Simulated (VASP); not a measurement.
# WS2 in VASP: single point with PBEsol+D3(BJ)

Aim: the single point of WS2 with PBEsol+D3(BJ).

Program: VASP 6.6.1. These are calculated values, not measurements. Logs are shortened: lines on timing, memory, paths and dates and some standing lists are left out, and cuts for length are marked.

## 1. The cell of the first run

The cell holds a slab with vacuum, 3 atoms: a = 3.124 Å, b = 3.124 Å, c = 27.552 Å, α = 90.00°, β = 90.00°, γ = 120.00°.

## 2. Single point, PBEsol+D3(BJ)

Contents of INCAR:

```
SYSTEM = WS2
  ALGO = Normal
  DIPOL = 0.5 0.5 0.684
  EDIFF = 1E-6
  ENCUT = 400
  GGA = PS
  GGA_COMPAT = .False.
  IDIPOL = 3
  ISIF = 2
  ISMEAR = 0
  IVDW = 12
  LASPH = .True.
  LCHARG = .False.
  LDIPOL = .True.
  LREAL = .False.
  LWAVE = .False.
  NBANDS = 20
  NELM = 120
  NELMDL = -8
  PREC = Accurate
  SIGMA = 0.04
```

Contents of KPOINTS:

```
k-points
0
Gamma
  12 12 1
  0 0 0
```

Contents of POSCAR:

```
WS2
1.0
    3.1238469550      0.0000000000      0.0000000000
   -1.5619234775      2.7053308205      0.0000000000
    0.0000000000      0.0000000000     27.5515292642
S W
2 1
Direct
    0.3333333333      0.6666666667      0.6257061808
    0.3333333333      0.6666666667      0.7409966748
    1.0000000000      0.0000000000      0.6839708906
```

Potentials or basis: VASP PAW PBE potentials, release 64 (S, W_sv).

Run with:

```console
> cat potpaw_PBE.64/S/POTCAR potpaw_PBE.64/W_sv/POTCAR > POTCAR
> mpirun -np 1 vasp_std > vasp.out
```

OUTCAR:

```text
SYSTEM = WS2
   EDIFF = 1E-6
   ENCUT = 400
   GGA = PS
   ISIF = 2
   ISMEAR = 0
   IVDW = 12
   LASPH = .True.
   LREAL = .False.
   NELM = 120
   NELMDL = -8
   PREC = Accurate
 IVDW          = 12

 ion  position               nearest neighbor table
   1  0.333  0.667  0.626-   3 2.41   3 2.41   3 2.41
   2  0.333  0.667  0.741-   3 2.39   3 2.39   3 2.39
   3  0.000  0.000  0.684-   2 2.39   2 2.39   2 2.39   1 2.41   1 2.41   1 2.41

  LATTYP: Found a hexagonal cell.
 ALAT       =     3.1238469550
 C/A-ratio  =     8.8197436242

  Lattice vectors:

 A1 = (   3.1238469550,   0.0000000000,   0.0000000000)
 A2 = (  -1.5619234775,   2.7053308205,   0.0000000000)
 A3 = (   0.0000000000,   0.0000000000,  27.5515292642)

Analysis of symmetry for initial positions (statically):
=====================================================================
 Subroutine PRICEL returns:
 Original cell was already a primitive cell.

 Routine SETGRP: Setting up the symmetry group for a
 hexagonal supercell.

 Subroutine GETGRP returns: Found  6 space group operations
 (whereof  6 operations were pure point group operations)
 out of a pool of 24 trial point group operations.

The static configuration has the point symmetry C_3v.

Analysis of symmetry for dynamics (positions and initial velocities):
=====================================================================
 Subroutine PRICEL returns:
 Original cell was already a primitive cell.

 Routine SETGRP: Setting up the symmetry group for a
 hexagonal supercell.

 Subroutine GETGRP returns: Found  6 space group operations
 (whereof  6 operations were pure point group operations)
 out of a pool of 24 trial point group operations.

The dynamic configuration has the point symmetry C_3v.

 Subroutine INISYM returns: Found  6 space group operations
 (whereof  6 operations are pure point group operations),
 and found     1 'primitive' translations

----------------------------------------------------------------------------------------

                                     Primitive cell

  volume of cell :     232.8391

  direct lattice vectors                    reciprocal lattice vectors
     3.123846955  0.000000000  0.000000000     0.320118115  0.184820280  0.000000000
    -1.561923477  2.705330820  0.000000000     0.000000000  0.369640560  0.000000000
     0.000000000  0.000000000 27.551529264     0.000000000  0.000000000  0.036295626

  length of vectors
     3.123846955  3.123846955 27.551529264     0.369640560  0.369640560  0.036295626

  position of ions in fractional coordinates (direct lattice)
     0.333333333  0.666666667  0.625706181
     0.333333333  0.666666667  0.740996675
     0.000000000  0.000000000  0.683970891

  ion indices of the primitive-cell ions
   primitive index   ion index
                 1           1
                 2           2
                 3           3

----------------------------------------------------------------------------------------

 KPOINTS: k-points

Automatic generation of k-mesh.
 Grid dimensions read from file:
 generate k-points for:   12   12    1

 Generating k-lattice:

  Cartesian coordinates                     Fractional coordinates (reciprocal lattice)
     0.026676510  0.015401690  0.000000000     0.083333333  0.000000000  0.000000000
     0.000000000  0.030803380  0.000000000     0.000000000  0.083333333  0.000000000
     0.000000000  0.000000000  0.036295626     0.000000000  0.000000000  1.000000000

  Length of vectors
     0.030803380  0.030803380  0.036295626

  Shift w.r.t. Gamma in fractional coordinates (k-lattice)
     0.000000000  0.000000000  0.000000000

 Subroutine IBZKPT returns following result:
 ===========================================

 Found     19 irreducible k-points:

 Following reciprocal coordinates:
            Coordinates               Weight
  0.000000  0.000000  0.000000      1.000000
  0.083333 -0.000000  0.000000      6.000000
  0.166667  0.000000  0.000000      6.000000
  0.250000  0.000000  0.000000      6.000000
  0.333333  0.000000  0.000000      6.000000
  0.416667  0.000000  0.000000      6.000000
[... 11 lines left out ...]
  0.333333  0.250000  0.000000     12.000000
  0.333333  0.333333  0.000000      2.000000
   k-points           NKPTS =     19   k-points in BZ     NKDIM =     19   number of bands    NBANDS=     20
   number of dos      NEDOS =    301   number of ions     NIONS =      3
   total plane-waves  NPLWV =  72000
   dimension x,y,z NGX =    20 NGY =   20 NGZ =  180
   dimension x,y,z NGXF=    40 NGYF=   40 NGZF=  360
   ions per type =               2   1
   NGX,Y,Z   is equivalent  to a cutoff of  10.64, 10.64, 10.86 a.u.
   NGXF,Y,Z  is equivalent  to a cutoff of  21.29, 21.29, 21.72 a.u.
 SYSTEM =  WS2
   PREC   = accura    normal or accurate (medium, high low for compatibility)
   ISTART =      0    job   : 0-new  1-cont  2-samecut
   ICHARG =      2    charge: 1-file 2-atom 10-const
   ISPIN  =      1    spin polarized calculation?
   LNONCOLLINEAR =      F non collinear calculations
   LSORBIT =      F    spin-orbit coupling
   LASPH  =      T    aspherical Exc in radial PAW
   ENCUT  =  400.0 eV  29.40 Ry    5.42 a.u.   5.09  5.09 44.93*2*pi/ulx,y,z
   NELM   =    120;   NELMIN=  2; NELMDL= -8     # of ELM steps
   EDIFF  = 0.1E-05   stopping-criterion for ELM
   LREAL  =      F    real-space projection
   EDIFFG = 0.1E-04   stopping-criterion for IOM
   NSW    =      0    number of steps for IOM
   IBRION =     -1    ionic relax: 0-MD 1-quasi-New 2-CG
   NFREE  =      0    steps in history (QN), initial steepest desc. (CG)
   ISIF   =      2    stress and relaxation
   ISYM   =      2    0-nonsym 1-usesym 2-fastsym
   POTIM  = 0.5000    time-step for ionic-motion
   TEBEG  =    0.0;   TEEND  =   0.0 temperature during run
   PSTRESS=    0.0 pullay stress
   NELECT =      26.0000    total number of electrons
   NUPDOWN=      -1.0000    fix difference up-down
   EMIN   =  10.00;   EMAX   =-10.00  energy-range for DOS
   EFERMI =   0.00;   METHOD = LEGACY
   ISMEAR =     0;   SIGMA  =   0.04  broadening in eV -4-tet -1-fermi 0-gaus
   EFERMI_NEDOS =   21; number of points for ismear=-14 and -15
   IALGO  =     38    algorithm
   IMIX   =      4    mixing-type and parameters
     AMIX     =   0.40;   BMIX     =  1.00
     AMIX_MAG =   1.60;   BMIX_MAG =  1.00
  volume/ion in A,a.u.               =      77.61       523.76
  Fermi-wavevector in a.u.,A,eV,Ry     =   0.788341  1.489748  8.455765  0.621481
  Thomas-Fermi vector in A             =   1.893263
   LORBIT       =      0    0 simple, 1 ext, 2 COOP (PROOUT), +10 PAW based schemes
   GGA     = PS    functional components
   LHFCALC =     F    Hartree Fock is set to
   AEXX    =    0.0000 exact exchange contribution
   IVDW    =    12    specifies the selected vdW correction
   LEPSILON=     F    determine dielectric tensor
   LRPA    =     F    only Hartree local field effects (RPA)
 non-spin polarized calculation
 Gauss-broadening in eV      SIGMA  =   0.04
  energy-cutoff  :      400.00
  volume of cell :      232.84
 maximum number of plane-waves:      4257
   NGX = 11   NGY = 11   NGZ = 89

 dipolmoment           0.000000      0.000000     -0.000773 electrons x Angstroem

 number of electron      26.0000005 magnetization

 dipolmoment           0.000000      0.000000      0.000846 electrons x Angstroem

 Free energy of the ion-electron system (eV)
  ---------------------------------------------------
  ext. energy  EPLUGINS =         0.00000000
  ---------------------------------------------------
  free energy    TOTEN  =       -25.23431709 eV

  energy without entropy =      -25.23431709  energy(sigma->0) =      -25.23431709

 E-fermi :  -2.3896     XC(G=0):  -2.8755

 val. band max:       -2.8194033939   @ k =   0.3333   0.3333   0.0000
 cond. band min:      -0.8959624823   @ k =   0.1667   0.1667   0.0000
 fundamental gap:      1.9234409117
 Fermi energy:        -2.3895920917

 k-point     1 :       0.0000    0.0000    0.0000
  band No.  band energies     occupation
      1     -76.7258      2.00000
      2     -41.0145      2.00000
      3     -40.7899      2.00000
      4     -40.7899      2.00000
      5     -17.7389      2.00000
      6     -16.1068      2.00000
[... 12 lines left out ...]
     19       2.5377      0.00000
     20       2.8529      0.00000

 k-point     2 :       0.0833   -0.0000    0.0000
  band No.  band energies     occupation
      1     -76.7243      2.00000
      2     -41.0095      2.00000
      3     -40.8177      2.00000
      4     -40.7963      2.00000
      5     -17.6154      2.00000
      6     -16.0584      2.00000
[... 12 lines left out ...]
     19       2.6824      0.00000
     20       3.0722      0.00000

 k-point     3 :       0.1667    0.0000    0.0000
  band No.  band energies     occupation
      1     -76.7202      2.00000
      2     -40.9957      2.00000
      3     -40.8933      2.00000
      4     -40.8139      2.00000
      5     -17.2626      2.00000
      6     -15.9204      2.00000
[... 12 lines left out ...]
     19       3.1017      0.00000
     20       3.5218      0.00000

 k-point     4 :       0.2500    0.0000    0.0000
  band No.  band energies     occupation
      1     -76.7148      2.00000
      2     -40.9951      2.00000
      3     -40.9768      2.00000
      4     -40.8377      2.00000
      5     -16.7356      2.00000
      6     -15.7161      2.00000
[... 12 lines left out ...]
     19       3.7470      0.00000
     20       4.2029      0.00000

 k-point     5 :       0.3333    0.0000    0.0000
  band No.  band energies     occupation
      1     -76.7093      2.00000
      2     -41.0950      2.00000
      3     -40.9579      2.00000
      4     -40.8615      2.00000
      5     -16.1327      2.00000
      6     -15.4886      2.00000
[... 12 lines left out ...]
     19       4.4079      0.00000
     20       4.6094      0.00000

 k-point     6 :       0.4167    0.0000    0.0000
  band No.  band energies     occupation
      1     -76.7052      2.00000
      2     -41.1672      2.00000
      3     -40.9440      2.00000
      4     -40.8788      2.00000
      5     -15.6168      2.00000
      6     -15.3009      2.00000
[... 12 lines left out ...]
     19       4.6523      0.00000
     20       4.8493      0.00000

 k-point     7 :       0.5000    0.0000    0.0000
  band No.  band energies     occupation
      1     -76.7038      2.00000
      2     -41.1934      2.00000
      3     -40.9389      2.00000
      4     -40.8852      2.00000
      5     -15.4072      2.00000
      6     -15.2233      2.00000
[... 12 lines left out ...]
     19       4.7607      0.00000
     20       5.0486      0.00000
[... 162 lines left out ...]
 k-point    15 :       0.3333    0.1667    0.0000
  band No.  band energies     occupation
      1     -76.7038      2.00000
      2     -41.1431      2.00000
      3     -40.9390      2.00000
      4     -40.9377      2.00000
      5     -15.4338      2.00000
      6     -15.2047      2.00000
[... 12 lines left out ...]
     19       5.4661      0.00000
     20       5.6976      0.00000

 k-point    16 :       0.4167    0.1667    0.0000
  band No.  band energies     occupation
      1     -76.7025      2.00000
      2     -41.1605      2.00000
      3     -40.9488      2.00000
      4     -40.9345      2.00000
      5     -15.2537      2.00000
      6     -15.1252      2.00000
[... 12 lines left out ...]
     19       5.8361      0.00000
     20       6.4269      0.00000

 k-point    17 :       0.2500    0.2500    0.0000
  band No.  band energies     occupation
      1     -76.7038      2.00000
      2     -41.1191      2.00000
      3     -40.9624      2.00000
      4     -40.9390      2.00000
      5     -15.4427      2.00000
      6     -15.1982      2.00000
[... 12 lines left out ...]
     19       5.2819      0.00000
     20       5.7355      0.00000

 k-point    18 :       0.3333    0.2500    0.0000
  band No.  band energies     occupation
      1     -76.7018      2.00000
      2     -41.1237      2.00000
      3     -41.0032      2.00000
      4     -40.9320      2.00000
      5     -15.1680      2.00000
      6     -15.0619      2.00000
[... 12 lines left out ...]
     19       5.0175      0.00000
     20       6.3583      0.00000

 k-point    19 :       0.3333    0.3333    0.0000
  band No.  band energies     occupation
      1     -76.7010      2.00000
      2     -41.0907      2.00000
      3     -41.0532      2.00000
      4     -40.9295      2.00000
      5     -15.0823      2.00000
      6     -14.9905      2.00000
[... 12 lines left out ...]
     19       4.4413      0.00000
     20       6.5369      0.00000

------------------------ aborting loop because EDIFF is reached ----------------------------------------

 vacuum level on the upper side and lower side of the slab       (xc-potential included)        -0.002        -0.019

 Edisp (eV)   -0.75488

 E8    (eV) :    -0.5089

  FORCE on cell =-STRESS in cart. coord.  units (eV):
  Direction    XX          YY          ZZ          XY          YZ          ZX
  --------------------------------------------------------------------------------------
  -------------------------------------------------------------------------------------
  Total      -0.32397    -0.32397    -0.96713    -0.00000     0.00000     0.00000
  in kB      -2.22924    -2.22924    -6.65489    -0.00000     0.00000     0.00000
  external pressure =       -3.70 kB  Pullay stress =        0.00 kB

 VOLUME and BASIS-vectors are now :
 -----------------------------------------------------------------------------
  energy-cutoff  :      400.00
  volume of cell :      232.84
      direct lattice vectors                 reciprocal lattice vectors
     3.123846955  0.000000000  0.000000000     0.320118115  0.184820280  0.000000000
    -1.561923477  2.705330820  0.000000000     0.000000000  0.369640560  0.000000000
     0.000000000  0.000000000 27.551529264     0.000000000  0.000000000  0.036295626

 POSITION                                       TOTAL-FORCE (eV/Angst)
 -----------------------------------------------------------------------------------
     -0.00000      1.80355     17.23916         0.000000      0.000000      0.574869
     -0.00000      1.80355     20.41559        -0.000000      0.000000     -0.010163
      0.00000      0.00000     18.84444        -0.000000     -0.000000     -0.564707
 -----------------------------------------------------------------------------------
    total drift:                               -0.000000      0.000000     -0.000616

  FREE ENERGIE OF THE ION-ELECTRON SYSTEM (eV)
  ---------------------------------------------------
  free  energy   TOTEN  =       -25.9892016121 eV

  energy  without entropy=      -25.9892016121  energy(sigma->0) =      -25.98920161

 vacuum level on the upper side and lower side of the slab         2.833         2.815
```

Wall time 2.2 min (1 thread of AMD EPYC 7R43 (Zen 3), shared host); peak memory 0.23 GiB.

Results:

| Property | Result |
| --- | --- |
| Free energy | -25.9892 eV |
| Largest force | 0.575 eV/Å |
| Band gap on the k mesh | 1.92 eV (least direct gap 2.08 eV) |
| Dispersion energy per atom | -0.252 eV |

Forces in eV/Å, atoms in the order of the input:
```
S    0.000  0.000  0.575
S    0.000  0.000 -0.010
W    0.000  0.000 -0.565
```

Caveat: the PAW data sets were made with another functional, which shifts forces and pressure a little; spin-orbit coupling is left out, which moves the levels of the heavy elements.
